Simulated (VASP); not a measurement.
# PtF2 (Cmm2) in VASP: relaxation of cell and atoms with PBE

Aim: the relaxation of cell and atoms of PtF2 with PBE.

All numbers are computed with VASP 6.6.1; they aren't measurements. Logs are shortened: lines on timing, memory, paths and dates and some standing lists are left out, and cuts for length are marked.

### 1 The cell of the first run

Symmetry: Cmm2, No. 35, orthorhombic system. The conventional cell has a = 3.595 Å, b = 4.823 Å, c = 4.689 Å, α = 90.00°, β = 90.00°, γ = 90.00°. Pt (site symmetry mm2) has 2 F at 1.74 Å within 2.3 Å. F (site symmetry m) has 1 Pt at 1.74 Å and 2 F at 1.74 to 1.86 Å within 2.3 Å.

The cell was generated, and may not be a known phase.

### 2 Relaxation of cell and atoms, PBE

INCAR reads:

```
PREC = Accurate
ENCUT = 700
EDIFF = 1E-7
ISMEAR = 0
SIGMA = 0.1
LREAL = F
LASPH = T
NELM = 120
ALGO = Normal
ISIF = 3
LWAVE = F
LCHARG = F
GGA = PE
IBRION = 2
NSW = 90
EDIFFG = -0.04
GGA_COMPAT = F
NELMIN = 4
```

KPOINTS reads:

```
Automatic mesh
0
Gamma
  6 6 4
```

POSCAR reads:

```
PtF2
1.0
    1.7976173800     -2.4112845000      0.0000000000
    1.7976173800      2.4112845000      0.0000000000
    0.0000000000      0.0000000000      4.6893492800
Pt F
1 2
Direct
    0.5000000000      0.5000000000      0.2797485900
    0.7418291300      0.7418291300      0.6007451100
    0.2581708700      0.2581708700      0.6007451100
```

Potentials or basis: VASP PAW PBE potentials, release 64 (Pt_sv_GW, F).

Started as:

```sh
> cat potpaw_PBE.64/Pt_sv_GW/POTCAR potpaw_PBE.64/F/POTCAR > POTCAR
> mpirun -np 1 vasp_std > vasp.out
```

OUTCAR:

```text
PREC = Accurate
   ENCUT = 700
   EDIFF = 1E-7
   ISMEAR = 0
   LREAL = F
   LASPH = T
   NELM = 120
   ISIF = 3
   GGA = PE
   IBRION = 2
   NSW = 90
   EDIFFG = -0.04
   NELMIN = 4

 ion  position               nearest neighbor table
   1  0.500  0.500  0.280-   2 1.74   3 1.74
   2  0.742  0.742  0.601-   1 1.74   3 1.74   3 1.86
   3  0.258  0.258  0.601-   1 1.74   2 1.74   2 1.86

  LATTYP: Found a base centered orthorhombic cell.
 ALAT       =     3.5952347600
 B/A-ratio  =     1.3413780523
 C/A-ratio  =     1.3043235263

  Lattice vectors:

 A1 = (   1.7976173800,  -2.4112845000,   0.0000000000)
 A2 = (   1.7976173800,   2.4112845000,   0.0000000000)
 A3 = (   0.0000000000,   0.0000000000,   4.6893492800)

Analysis of symmetry for initial positions (statically):
=====================================================================
 Subroutine PRICEL returns:
 Original cell was already a primitive cell.

 Routine SETGRP: Setting up the symmetry group for a
 base centered orthorhombic supercell.

 Subroutine GETGRP returns: Found  4 space group operations
 (whereof  4 operations were pure point group operations)
 out of a pool of  8 trial point group operations.

The static configuration has the point symmetry C_2v.

Analysis of symmetry for dynamics (positions and initial velocities):
=====================================================================
 Subroutine PRICEL returns:
 Original cell was already a primitive cell.

 Routine SETGRP: Setting up the symmetry group for a
 base centered orthorhombic supercell.

 Subroutine GETGRP returns: Found  4 space group operations
 (whereof  4 operations were pure point group operations)
 out of a pool of  8 trial point group operations.

The dynamic configuration has the point symmetry C_2v.

 Subroutine INISYM returns: Found  4 space group operations
 (whereof  4 operations are pure point group operations),
 and found     1 'primitive' translations

----------------------------------------------------------------------------------------

                                     Primitive cell

  volume of cell :      40.6526

  direct lattice vectors                    reciprocal lattice vectors
     1.797617380 -2.411284500  0.000000000     0.278145953 -0.207358360  0.000000000
     1.797617380  2.411284500  0.000000000     0.278145953  0.207358360  0.000000000
     0.000000000  0.000000000  4.689349280     0.000000000  0.000000000  0.213249204

  length of vectors
     3.007610544  3.007610544  4.689349280     0.346933223  0.346933223  0.213249204

  position of ions in fractional coordinates (direct lattice)
     0.500000000  0.500000000  0.279748590
     0.741829130  0.741829130  0.600745110
     0.258170870  0.258170870  0.600745110

  ion indices of the primitive-cell ions
   primitive index   ion index
                 1           1
                 2           2
                 3           3

----------------------------------------------------------------------------------------

 KPOINTS: Automatic mesh

Automatic generation of k-mesh.
 Grid dimensions read from file:
 generate k-points for:    6    6    4

 Generating k-lattice:

  Cartesian coordinates                     Fractional coordinates (reciprocal lattice)
     0.046357659 -0.034559727  0.000000000     0.166666667  0.000000000  0.000000000
     0.046357659  0.034559727  0.000000000     0.000000000  0.166666667  0.000000000
     0.000000000  0.000000000  0.053312301     0.000000000  0.000000000  0.250000000

  Length of vectors
     0.057822204  0.057822204  0.053312301

  Shift w.r.t. Gamma in fractional coordinates (k-lattice)
     0.000000000  0.000000000  0.000000000

 Subroutine IBZKPT returns following result:
 ===========================================

 Found     39 irreducible k-points:

 Following reciprocal coordinates:
            Coordinates               Weight
  0.000000  0.000000  0.000000      1.000000
  0.166667  0.000000  0.000000      4.000000
  0.333333  0.000000  0.000000      4.000000
  0.500000 -0.000000  0.000000      2.000000
  0.166667  0.166667  0.000000      2.000000
  0.333333  0.166667  0.000000      4.000000
[... 16 lines left out ...]
  0.333333  0.333333  0.250000      4.000000
  0.500000  0.333333  0.250000      8.000000
 [... further k-points ...]
   k-points           NKPTS =     39   k-points in BZ     NKDIM =     39   number of bands    NBANDS=     20
   number of dos      NEDOS =    301   number of ions     NIONS =      3
   total plane-waves  NPLWV =  31360
   dimension x,y,z NGX =    28 NGY =   28 NGZ =   40
   dimension x,y,z NGXF=    56 NGYF=   56 NGZF=   80
   ions per type =               1   2
   NGX,Y,Z   is equivalent  to a cutoff of  15.48, 15.48, 14.18 a.u.
   NGXF,Y,Z  is equivalent  to a cutoff of  30.95, 30.95, 28.36 a.u.
 SYSTEM =  unknown system
   PREC   = accura    normal or accurate (medium, high low for compatibility)
   ISTART =      0    job   : 0-new  1-cont  2-samecut
   ICHARG =      2    charge: 1-file 2-atom 10-const
   ISPIN  =      1    spin polarized calculation?
   LNONCOLLINEAR =      F non collinear calculations
   LSORBIT =      F    spin-orbit coupling
   LASPH  =      T    aspherical Exc in radial PAW
   ENCUT  =  700.0 eV  51.45 Ry    7.17 a.u.   6.49  6.49 10.12*2*pi/ulx,y,z
   NELM   =    120;   NELMIN=  4; NELMDL= -5     # of ELM steps
   EDIFF  = 0.1E-06   stopping-criterion for ELM
   LREAL  =      F    real-space projection
   EDIFFG = -.4E-01   stopping-criterion for IOM
   NSW    =     90    number of steps for IOM
   IBRION =      2    ionic relax: 0-MD 1-quasi-New 2-CG
   NFREE  =      1    steps in history (QN), initial steepest desc. (CG)
   ISIF   =      3    stress and relaxation
   ISYM   =      2    0-nonsym 1-usesym 2-fastsym
   POTIM  = 0.5000    time-step for ionic-motion
   TEBEG  =    0.0;   TEEND  =   0.0 temperature during run
   PSTRESS=    0.0 pullay stress
   NELECT =      32.0000    total number of electrons
   NUPDOWN=      -1.0000    fix difference up-down
   EMIN   =  10.00;   EMAX   =-10.00  energy-range for DOS
   EFERMI =   0.00;   METHOD = LEGACY
   ISMEAR =     0;   SIGMA  =   0.10  broadening in eV -4-tet -1-fermi 0-gaus
   EFERMI_NEDOS =   21; number of points for ismear=-14 and -15
   IALGO  =     38    algorithm
   IMIX   =      4    mixing-type and parameters
     AMIX     =   0.40;   BMIX     =  1.00
     AMIX_MAG =   1.60;   BMIX_MAG =  1.00
  volume/ion in A,a.u.               =      13.55        91.45
  Fermi-wavevector in a.u.,A,eV,Ry     =   1.511572  2.856456 31.087254  2.284849
  Thomas-Fermi vector in A             =   2.621611
   LORBIT       =      0    0 simple, 1 ext, 2 COOP (PROOUT), +10 PAW based schemes
   GGA     = PE    functional components
   LHFCALC =     F    Hartree Fock is set to
   AEXX    =    0.0000 exact exchange contribution
   IVDW    =     0    specifies the selected vdW correction
   LEPSILON=     F    determine dielectric tensor
   LRPA    =     F    only Hartree local field effects (RPA)
 conjugate gradient relaxation of ions
 non-spin polarized calculation
 Gauss-broadening in eV      SIGMA  =   0.10
  energy-cutoff  :      700.00
  volume of cell :       40.65
 maximum number of plane-waves:      1730
 NGX is ok and might be reduce to    28
   NGX = 13   NGY = 13   NGZ = 21

--------------------------------------- Ionic step        1  -------------------------------------------

 number of electron      32.0000009 magnetization

 Free energy of the ion-electron system (eV)
  ---------------------------------------------------
  ext. energy  EPLUGINS =         0.00000000
  ---------------------------------------------------
  free energy    TOTEN  =        -5.76789481 eV

  energy without entropy =       -5.74701065  energy(sigma->0) =       -5.75745273

------------------------ aborting loop because EDIFF is reached ----------------------------------------

  FORCE on cell =-STRESS in cart. coord.  units (eV):
  Direction    XX          YY          ZZ          XY          YZ          ZX
  --------------------------------------------------------------------------------------
  -------------------------------------------------------------------------------------
  Total       25.3954806      2.3562444     16.0509245      0.0000000      0.0000000      0.0000000
  in kB     1000.8724330     92.8629814    632.5900305      0.0000000      0.0000000      0.0000000
  external PRESSURE =     575.4418150 kB  Pullay stress =       0.0000000 kB
[... 92 lines left out ...]
  FREE ENERGIE OF THE ION-ELECTRON SYSTEM (eV)
  ---------------------------------------------------
  free  energy   TOTEN  =        -5.5621729588 eV

  energy  without entropy=       -5.5201549017  energy(sigma->0) =       -5.54116393

 E-fermi :  -1.5396     XC(G=0):  -8.3727

 val. band max:       -1.5399812504   @ k =   0.3333   0.0000   0.0000
 cond. band min:      -1.5370579507   @ k =   0.0000   0.0000   0.0000
 fundamental gap:      0.0029232997
 Fermi energy:        -1.5396148573

 k-point     1 :       0.0000    0.0000    0.0000
  band No.  band energies     occupation
      1     -97.8279      2.00000
      2     -52.0931      2.00000
      3     -52.0696      2.00000
      4     -52.0263      2.00000
      5     -24.4771      2.00000
      6     -21.4040      2.00000
[... 541 lines left out ...]
     19       3.7007      0.00000
     20       6.8552      0.00000

 [... further k-points ...]

 E-fermi :   2.5683     XC(G=0): -10.1116

 val. band max:        2.2135013710   @ k =   0.5000   0.5000   0.5000
 cond. band min:       2.9431626370   @ k =   0.3333   0.1667   0.5000
 fundamental gap:      0.7296612661
 Fermi energy:         2.5683009122

 k-point     1 :       0.0000    0.0000    0.0000
  band No.  band energies     occupation
      1     -95.5930      2.00000
      2     -50.3300      2.00000
      3     -50.1110      2.00000
      4     -48.8985      2.00000
      5     -22.3517      2.00000
      6     -21.2979      2.00000
[... 541 lines left out ...]
     19       9.1178      0.00000
     20      11.9756      0.00000

 [... further k-points ...]

[... ionic steps 4 to 34 ...]

--------------------------------------- Ionic step       35  -------------------------------------------

 number of electron      31.9999977 magnetization

------------------------ aborting loop because EDIFF is reached ----------------------------------------
[... 69 lines left out ...]
--------------------------------------- Ionic step       37  -------------------------------------------

 number of electron      31.9999976 magnetization

 Free energy of the ion-electron system (eV)
  ---------------------------------------------------
  ext. energy  EPLUGINS =         0.00000000
  ---------------------------------------------------
  free energy    TOTEN  =       -11.83943677 eV

  energy without entropy =      -11.83943677  energy(sigma->0) =      -11.83943677

 E-fermi :   2.2718     XC(G=0):  -9.8930

 val. band max:        1.8950713628   @ k =   0.5000   0.5000   0.5000
 cond. band min:       2.6673561719   @ k =   0.3333   0.1667   0.5000
 fundamental gap:      0.7722848091
 Fermi energy:         2.2718419747

 k-point     1 :       0.0000    0.0000    0.0000
  band No.  band energies     occupation
      1     -95.8710      2.00000
      2     -50.6074      2.00000
      3     -50.3968      2.00000
      4     -49.1824      2.00000
      5     -22.5930      2.00000
      6     -21.5951      2.00000
[... 541 lines left out ...]
     19       8.7225      0.00000
     20      11.5051      0.00000

 [... further k-points ...]

------------------------ aborting loop because EDIFF is reached ----------------------------------------

  FORCE on cell =-STRESS in cart. coord.  units (eV):
  Direction    XX          YY          ZZ          XY          YZ          ZX
  --------------------------------------------------------------------------------------
  -------------------------------------------------------------------------------------
  Total       -0.0172004      0.0006372      0.0165887      0.0000000      0.0000000      0.0000000
  in kB       -0.5971924      0.0221221      0.5759566      0.0000000      0.0000000      0.0000000
  external PRESSURE =       0.0002954 kB  Pullay stress =       0.0000000 kB
[... 18 lines left out ...]
  FREE ENERGIE OF THE ION-ELECTRON SYSTEM (eV)
  ---------------------------------------------------
  free  energy   TOTEN  =       -11.8394367704 eV

  energy  without entropy=      -11.8394367699  energy(sigma->0) =      -11.83943677

 reached required accuracy - stopping structural energy minimisation
```

It took 17 min on 1 thread of Intel Xeon Platinum 8488C (Sapphire Rapids), shared host; peak memory 0.24 GiB.

Results:

```yaml
Free_energy: -11.8394 eV
Relaxed_volume: 15.38 Å³/atom
Relaxed_cell: a = 3.840 Å, b = 3.840 Å, c = 3.172 Å, α = 90.00°, β = 90.00°, γ = 99.45°
Space_group_after_relaxing_to_0.1_Å: Cmmm (No. 65)
Energy_gained_by_relaxing: 2023.8 meV/atom
Ionic_steps: 37
Pressure_after_relaxing: 0.0 GPa
Largest_force_after_relaxing: 0.013 eV/Å
Band_gap_on_the_k_mesh: 0.77 eV (least direct gap 1.01 eV)
```

Forces on the atoms (eV/Å):
```
Pt   0.000  0.000 -0.013
F   -0.004  0.000  0.007
F    0.004  0.000  0.007
```

The path:
```
step  energy change (eV)  largest force (eV/Å)  pressure (GPa)  volume (Å³)
   1              0.0000               11.4375           57.54        40.65
   2              0.4753                0.9804          -10.01        74.76
   3              0.2057                0.6909           -9.72        70.50
   4             -0.0449                0.4307           -9.71        66.92
   5             -1.4800                1.9190           -8.67        52.91
   6             -2.1710                2.3579           -0.37        46.57
   7             -2.1302                1.7662           11.15        43.56
   8             -2.2051                2.2495            2.65        45.54
   9             -2.2083                2.1922            3.74        45.23
  10             -2.7975                1.6840           -4.36        48.01
  11             -3.0137                2.2699           -6.50        49.87
  12             -3.2632                1.9879           -7.21        53.26
  13             -3.7168                1.4504           -4.01        53.12
  14             -3.8204                2.0405           -1.31        52.91
  15             -4.0546                1.8172           -4.26        52.55
  16             -4.6197                1.8073          -11.73        51.18
  17             -4.8946                1.4223          -21.04        47.08
  18             -4.9071                2.1924          -16.53        49.41
  19             -5.0547                2.2111          -15.87        48.70
  20             -5.4220                1.9194          -12.20        46.55
  21             -5.3735                1.2087            7.03        42.14
  22             -5.5658                1.2678           -6.20        44.68
  23             -5.5717                0.8341           -3.72        44.08
  24             -5.6590                0.8538           -2.41        43.99
  25             -5.8580                0.8972            0.68        43.70
  26             -6.0014                0.9079            4.37        42.91
  27             -6.0276                0.3522            1.20        43.58
  28             -6.0300                0.1522            0.00        43.87
  29             -6.0379                0.0773            0.39        43.97
  30             -6.0486                0.4417            1.70        44.25
  31             -6.0553                0.3651            1.22        44.57
  32             -6.0666                0.1460           -0.26        45.53
  33             -6.0675                0.1056           -0.79        45.90
  34             -6.0699                0.0336            0.03        45.92
  35             -6.0701                0.0689            0.31        45.92
  36             -6.0710                0.0437            0.17        46.02
  37             -6.0715                0.0133            0.00        46.15
```

Final structure:
```
CELL_PARAMETERS angstrom
2.48249 -2.92969 0.00000
2.48249 2.92969 0.00000
0.00000 0.00000 3.17245
ATOMIC_POSITIONS crystal
Pt 0.50000 0.50000 0.16053
F 0.75109 0.75109 0.66035
F 0.24891 0.24891 0.66035
```

Caveat: a cell axis changed by over 15 % at a fixed basis, so the end point is rough; spin-orbit coupling is left out, which moves the levels of the heavy elements. A k mesh can miss the band edges.
